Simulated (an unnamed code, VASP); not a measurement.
One calculation of Bi, two programs

File INCAR:

```
SYSTEM = Bi
PREC     = Accurate       ! precision mode
ENCUT    = 520            ! plane-wave cutoff, eV
EDIFF    = 1E-7           ! SCF threshold, eV
ISMEAR   = 0              ! smearing method
SIGMA    = 0.15           ! smearing width, eV
LREAL    = .False.        ! projectors in reciprocal space
LASPH    = .True.         ! aspherical terms in the spheres
NELM     = 60             ! most SCF steps
ALGO     = Fast           ! electronic algorithm
ISIF     = 2              ! what is computed and relaxed
LWAVE    = .False.        ! write WAVECAR
LCHARG   = .True.         ! write CHGCAR
GGA      = PS             ! functional
LELF     = .True.         ! ELF
LVHAR    = .True.       
NBANDS   = 22             ! bands
```

File KPOINTS:

```
regular mesh
0
Gamma
  12 12 4
  0 0 0
```

Contents of POSCAR:

```
Bi
1.0
    4.5390002997      0.0000000000      0.0000000000
   -2.2695001499      3.8719262238      0.0000000000
    0.0000000000      0.0000000000     11.8290000000
Bi
2
Direct
    0.3333333333      0.6666666667      0.2500000000
    0.6666666667      0.3333333333      0.7500000000
```

Input for the unnamed code:

```yaml
crystal:
  lattice:
    - [4.5390002997, 0.0, 0.0]
    - [-2.2695001499, 3.8719262238, 0.0]
    - [0.0, 0.0, 11.829]
  atoms:
    - { symbol: Bi, position: [0.3333333333, 0.6666666667, 0.25] }
    - { symbol: Bi, position: [0.6666666667, 0.3333333333, 0.75] }
basis:
  ecutwfc: 420
kpoints:
  mp_grid: { grid: [12, 12, 4] }
hamiltonian:
  xc: pbesol
scf:
  occupations: { method: gaussian, width: 0.15 }
output:
  forces: true
  stress: true
  eigenvalues: true
  write_density: true
  write_potential: true
  elf: true
  volumetric_format: npy
```

Change from the starting cell: strain -0.0150 x Voigt [0, 1, 0, 0, 0, 0], atoms carried along.

Alike in both runs: task single point; functional PBEsol; k mesh 12 × 12 × 4; occupations gaussian, width 0.15 eV; no spin polarisation.

|  | VASP | unnamed code |
| --- | --- | --- |
| version | VASP 6.6.1 | unnamed code |
| potentials or method | VASP PAW PBE potentials, release 64 (Bi_d) | scalar-relativistic, plane waves, PAW |
| plane-wave cutoff (eV) | 520 | 420 |
| valence electrons in the cell | 30 | 30 |

|  | VASP | unnamed code | unnamed code less VASP |
| --- | --- | --- | --- |
| gap on the k mesh at the Fermi level (eV) | none | none | - |
| pressure (GPa) | -3.6 | -3.6 | +0.03 |
| traceless stress, the component that is largest in VASP (GPa) | 3.21 | 3.21 | -0.001 |

VASP's potentials were made for PBE, not for PBEsol. A gap of «none» marks a metal or a gap that the smearing closes. With one functional, cell and mesh, what is left measures potentials, basis and numerics.

Neither program's run includes spin-orbit coupling.

How long it took:

- unnamed code: 59 s of wall time on 1 thread of an Arm Neoverse N1, started by `dft run input.yaml --threads 1 --pin off --max-ram 2560MiB --backend cpu --events-out ev --progress --plain --runs-dir out`.

Each run was timed once on a host shared with other jobs, which can slow it. A run may also have computed things that aren't shown. The unnamed code was a development build.
